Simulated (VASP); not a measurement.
# In2GaN3 (I-4m2) in VASP: notebook

The runs below take In2GaN3 through single point, with PBE.

Program: VASP 6.6.1. These are calculated values, not measurements. Logs are shortened: lines on timing, memory, paths and dates and some standing lists are left out, and cuts for length are marked.

**1. The cell of the first run**

It takes space group I-4m2 (No. 119, tetragonal). The conventional cell has a = 3.473 Å, b = 3.473 Å, c = 14.894 Å, α = 90.00°, β = 90.00°, γ = 90.00°. Within 2.7 Å of Ga (site symmetry -4m2) lie 4 N at 2.03 Å. Within 2.7 Å of N (site symmetry 2mm) lie 2 Ga at 2.03 Å and 2 In at 2.19 Å. N (site symmetry -4m2) has 4 In at 2.19 Å within 2.9 Å. In (site symmetry 2mm) has 4 N at 2.19 Å within 2.9 Å.

**2. Single point, PBE (14.97 Å³/atom)**

Contents of INCAR:

```
PREC = Accurate ; ENCUT = 520
EDIFF = 1E-6 ; ISMEAR = -1
SIGMA = 0.02 ; LREAL = F
LASPH = T ; NELM = 80
ALGO = Normal ; ISIF = 2
LWAVE = F ; LCHARG = F
GGA = PE ; NBANDS = 36
```

Contents of KPOINTS:

```
regular mesh
0
Gamma
  8 8 8
```

Contents of POSCAR:

```
In2GaN3
1.0
   -1.7363901007      1.7363901007      7.4469398450
    1.7363901007     -1.7363901007      7.4469398450
    1.7363901007      1.7363901007     -7.4469398450
Ga N In
1 3 2
Direct
    0.0000000000      0.0000000000      0.0000000000
    0.4292491012      0.9292491012      0.5000000000
    0.7500000000      0.2500000000      0.5000000000
    0.0707508988      0.5707508988      0.5000000000
    0.3393115165      0.3393115165      0.0000000000
    0.6606884835      0.6606884835      0.0000000000
```

Potentials or basis: VASP PAW PBE potentials, release 64 (Ga_d, N, In_d).

The run is started by

```bash
$ cat potpaw_PBE.64/Ga_d/POTCAR potpaw_PBE.64/N/POTCAR potpaw_PBE.64/In_d/POTCAR > POTCAR
$ mpirun -np 1 vasp_std > vasp.out
```

OUTCAR:

```text
PREC = Accurate
   ENCUT = 520
   EDIFF = 1E-6
   ISMEAR = -1
   LREAL = F
   LASPH = T
   NELM = 80
   ISIF = 2
   GGA = PE

 ion  position               nearest neighbor table
   1  0.000  0.000  0.000-   4 2.03   2 2.03   4 2.03   2 2.03   6 3.43   5 3.43   6 3.43   6 3.43
                             5 3.43   5 3.43   5 3.43   6 3.43
   2  0.429  0.929  0.500-   1 2.03   1 2.03   5 2.19   5 2.19
   3  0.750  0.250  0.500-   5 2.19   6 2.19   5 2.19   6 2.19
   4  0.071  0.571  0.500-   1 2.03   1 2.03   6 2.19   6 2.19
   5  0.339  0.339  0.000-   3 2.19   3 2.19   2 2.19   2 2.19   1 3.43   1 3.43   1 3.43   1 3.43
                             6 3.62   6 3.62   6 3.62   6 3.62
   6  0.661  0.661  0.000-   3 2.19   3 2.19   4 2.19   4 2.19   1 3.43   1 3.43   1 3.43   1 3.43
                             5 3.62   5 3.62   5 3.62   5 3.62

  LATTYP: Found a body centered tetragonal cell.
 ALAT       =     3.4727802014
 C/A-ratio  =     4.2887481575

  Lattice vectors:

 A1 = (  -1.7363901007,   1.7363901007,   7.4469398450)
 A2 = (   1.7363901007,  -1.7363901007,   7.4469398450)
 A3 = (   1.7363901007,   1.7363901007,  -7.4469398450)

Analysis of symmetry for initial positions (statically):
=====================================================================
 Subroutine PRICEL returns:
 Original cell was already a primitive cell.

 Routine SETGRP: Setting up the symmetry group for a
 body centered tetragonal supercell.

 Subroutine GETGRP returns: Found  8 space group operations
 (whereof  8 operations were pure point group operations)
 out of a pool of 16 trial point group operations.

The static configuration has the point symmetry D_2d.

Analysis of symmetry for dynamics (positions and initial velocities):
=====================================================================
 Subroutine PRICEL returns:
 Original cell was already a primitive cell.

 Routine SETGRP: Setting up the symmetry group for a
 body centered tetragonal supercell.

 Subroutine GETGRP returns: Found  8 space group operations
 (whereof  8 operations were pure point group operations)
 out of a pool of 16 trial point group operations.

The dynamic configuration has the point symmetry D_2d.

 Subroutine INISYM returns: Found  8 space group operations
 (whereof  8 operations are pure point group operations),
 and found     1 'primitive' translations

[... 105 lines left out ...]
   NSW    =      0    number of steps for IOM
   IBRION =     -1    ionic relax: 0-MD 1-quasi-New 2-CG
   NFREE  =      0    steps in history (QN), initial steepest desc. (CG)
   ISIF   =      2    stress and relaxation
   ISYM   =      2    0-nonsym 1-usesym 2-fastsym
   POTIM  = 0.5000    time-step for ionic-motion
   TEBEG  =    0.0;   TEEND  =   0.0 temperature during run
   PSTRESS=    0.0 pullay stress
   NELECT =      54.0000    total number of electrons
   NUPDOWN=      -1.0000    fix difference up-down
   EMIN   =  10.00;   EMAX   =-10.00  energy-range for DOS
   EFERMI =   0.00;   METHOD = LEGACY
   ISMEAR =    -1;   SIGMA  =   0.02  broadening in eV -4-tet -1-fermi 0-gaus
   EFERMI_NEDOS =   21; number of points for ismear=-14 and -15
   IALGO  =     38    algorithm
   IMIX   =      4    mixing-type and parameters
     AMIX     =   0.40;   BMIX     =  1.00
     AMIX_MAG =   1.60;   BMIX_MAG =  1.00
  volume/ion in A,a.u.               =      14.97       101.01
  Fermi-wavevector in a.u.,A,eV,Ry     =   1.381747  2.611124 25.976589  1.909225
  Thomas-Fermi vector in A             =   2.506503
   LORBIT       =      0    0 simple, 1 ext, 2 COOP (PROOUT), +10 PAW based schemes
   GGA     = PE    functional components
   LHFCALC =     F    Hartree Fock is set to
   AEXX    =    0.0000 exact exchange contribution
   IVDW    =     0    specifies the selected vdW correction
   LEPSILON=     F    determine dielectric tensor
   LRPA    =     F    only Hartree local field effects (RPA)
 non-spin polarized calculation
  energy-cutoff  :      520.00
  volume of cell :       89.81
 maximum number of plane-waves:      2459
 NGX is ok and might be reduce to    60
   NGX = 29   NGY = 29   NGZ = 29

 number of electron      53.9999993 magnetization

 Free energy of the ion-electron system (eV)
  ---------------------------------------------------
  ext. energy  EPLUGINS =         0.00000000
  ---------------------------------------------------
  free energy    TOTEN  =       -33.24435543 eV

  energy without entropy =      -33.24411168  energy(sigma->0) =      -33.24423355

 E-fermi :   5.6263     XC(G=0): -10.7014

 val. band max:        5.6071484009   @ k =   0.0000   0.0000   0.0000
 cond. band min:       5.9590230343   @ k =  -0.1250  -0.1250   0.1250
 fundamental gap:      0.3518746333
 Fermi energy:         5.6263283817

 k-point     1 :       0.0000    0.0000    0.0000
  band No.  band energies     occupation
      1      -9.1653      2.00000
      2      -8.9608      2.00000
      3      -8.9103      2.00000
      4      -7.9792      2.00000
      5      -7.9792      2.00000
      6      -7.9186      2.00000
[... 925 lines left out ...]
     35      14.0472      0.00000
     36      14.8775      0.00000

 [... further k-points ...]

------------------------ aborting loop because EDIFF is reached ----------------------------------------

  FORCE on cell =-STRESS in cart. coord.  units (eV):
  Direction    XX          YY          ZZ          XY          YZ          ZX
  --------------------------------------------------------------------------------------
  -------------------------------------------------------------------------------------
  Total       -1.9603849     -1.9603849     -2.0173130      0.0000000      0.0000000      0.0000000
  in kB      -34.9719220    -34.9719220    -35.9874800      0.0000000      0.0000000      0.0000000
  external PRESSURE =     -35.3104414 kB  Pullay stress =       0.0000000 kB

 VOLUME and BASIS-vectors are now :
 -----------------------------------------------------------------------------
  energy-cutoff  :      520.00
  volume of cell :       89.81
      direct lattice vectors                 reciprocal lattice vectors
    -1.736390101  1.736390101  7.446939845     0.000000000  0.287953726  0.067141673
     1.736390101 -1.736390101  7.446939845     0.287953726  0.000000000  0.067141673
     1.736390101  1.736390101 -7.446939845     0.287953726  0.287953726  0.000000000

 POSITION                                       TOTAL-FORCE (eV/Angst)
 -----------------------------------------------------------------------------------
      0.00000      0.00000      0.00000        -0.000000     -0.000000      0.000000
      1.73639     -0.00000      6.39318        -0.000000     -0.000000     -0.036561
     -0.00000      1.73639      3.72347        -0.000000     -0.000000      0.000000
      1.73639      0.00000      1.05376         0.000000      0.000000      0.036561
      0.00000      0.00000      5.05366         0.000000      0.000000     -0.006399
      0.00000      0.00000      9.84021         0.000000      0.000000      0.006399
 -----------------------------------------------------------------------------------
    total drift:                               -0.000001      0.000001      0.000000

  FREE ENERGIE OF THE ION-ELECTRON SYSTEM (eV)
  ---------------------------------------------------
  free  energy   TOTEN  =       -33.2443554318 eV

  energy  without entropy=      -33.2441116754  energy(sigma->0) =      -33.24423355
```

stdout:

```text
POSCAR found type information on POSCAR GaN In
 POSCAR found :  3 types and       6 ions
 scaLAPACK will be used
 LDA part: xc-table for (Slater+PW92), standard interpolation
 POSCAR, INCAR and KPOINTS ok, starting setup
 FFT: planning ... GRIDC
 FFT: planning ... GRID_SOFT
 FFT: planning ... GRID
 WAVECAR not read
 entering main loop
```

Run time: 5.7 min. Hardware: 1 thread of Intel Xeon 6975P-C (Granite Rapids), shared host; peak memory 0.57 GiB.

Results:

- Free energy: -33.2444 eV
- Pressure: -3.5 GPa
- Largest force: 0.037 eV/Å
- Band gap on the k mesh: zero (filled and empty bands touch)

Forces in eV/Å, atoms in the order of the input:
```
Ga   0.000  0.000  0.000
N    0.000  0.000 -0.037
N    0.000  0.000  0.000
N    0.000  0.000  0.037
In   0.000  0.000 -0.006
In   0.000  0.000  0.006
```

Levels at points of the mesh, in eV from the Fermi level:
| k point | band 25 | band 26 | band 27 | band 28 | band 29 | band 30 |
| --- | --- | --- | --- | --- | --- | --- |
| (0.00, 0.00, 0.00) | -0.26 | -0.22 | -0.02 | -0.02 | 3.36 | 3.42 |
| (0.50, 0.00, 0.00) | -0.89 | -0.67 | -0.61 | 2.96 | 3.95 | 4.21 |
| (0.50, 0.50, 0.00) | -2.80 | -2.26 | -2.17 | 2.91 | 4.36 | 4.74 |
| (0.50, 0.50, 0.50) | -0.80 | -0.47 | -0.47 | 1.92 | 2.17 | 3.21 |

Caveat: the cell stands under tension; semilocal functionals underestimate gaps, so a narrow gap can read as zero; spin-orbit coupling is left out, which moves the levels of the heavy elements.

**3. Single point, PBE (15.40 Å³/atom)**

This run uses another cell than the first one, of 15.40 Å³/atom.

Contents of INCAR:

```
SYSTEM = In2GaN3
PREC = Accurate ; ENCUT = 520
EDIFF = 1E-6 ; ISMEAR = -1
SIGMA = 0.02 ; LREAL = .FALSE.
LASPH = .TRUE. ; NELM = 100
ALGO = Normal ; ISIF = 2
LWAVE = .FALSE. ; LCHARG = .FALSE.
GGA = PE ; NBANDS = 36
```

Contents of KPOINTS:

```
Automatic mesh
0
G
  8 8 8
  0 0 0
```

Edit POSCAR of step 2 so:

```diff
@@ -2,5 +2,5 @@
 1.0
-   -1.7363901007      1.7363901007      7.4469398450
-    1.7363901007     -1.7363901007      7.4469398450
-    1.7363901007      1.7363901007     -7.4469398450
+   -1.7530871837      1.7530871837      7.5185494288
+    1.7530871837     -1.7530871837      7.5185494288
+    1.7530871837      1.7530871837     -7.5185494288
 Ga N In
```

Potentials or basis: VASP PAW PBE potentials, release 64 (Ga_d, N, In_d).

The run is started by

```bash
$ cat potpaw_PBE.64/Ga_d/POTCAR potpaw_PBE.64/N/POTCAR potpaw_PBE.64/In_d/POTCAR > POTCAR
$ mpirun -np 1 vasp_std > vasp.out
```

Run time: 5.8 min. Hardware: 1 thread of Intel Xeon 6975P-C (Granite Rapids), shared host; peak memory 0.57 GiB.

Results (log left out):

- Free energy: -33.1616 eV
- Pressure: -6.7 GPa
- Largest force: 0.074 eV/Å
- Band gap on the k mesh: zero (filled and empty bands touch)

Forces on the atoms (eV/Å):
```
Ga   0.000  0.000  0.000
N    0.000  0.000 -0.074
N    0.000  0.000  0.000
N    0.000  0.000  0.074
In   0.000  0.000 -0.012
In   0.000  0.000  0.012
```

Stress tensor (GPa, compression positive):
```
-6.63  0.00  0.00
 0.00 -6.63  0.00
 0.00  0.00 -6.82
```

Levels at points of the mesh, in eV from the Fermi level:
```csv
k point,band 24,band 25,band 26,band 27,band 28,band 29,band 30,band 31
"(0.00, 0.00, 0.00)",-1.39,-0.33,-0.25,-0.02,-0.02,3.29,3.38,5.41
"(0.50, 0.00, 0.00)",-1.44,-0.85,-0.64,-0.58,2.83,3.81,4.04,5.89
"(0.50, 0.50, 0.00)",-2.70,-2.69,-2.18,-2.08,2.90,4.31,4.69,5.37
"(0.50, 0.50, 0.50)",-0.77,-0.77,-0.45,-0.45,1.85,2.07,3.18,5.32
```

Caveat: the cell stands under tension; semilocal functionals underestimate gaps, so a narrow gap can read as zero; spin-orbit coupling is left out, which moves the levels of the heavy elements.
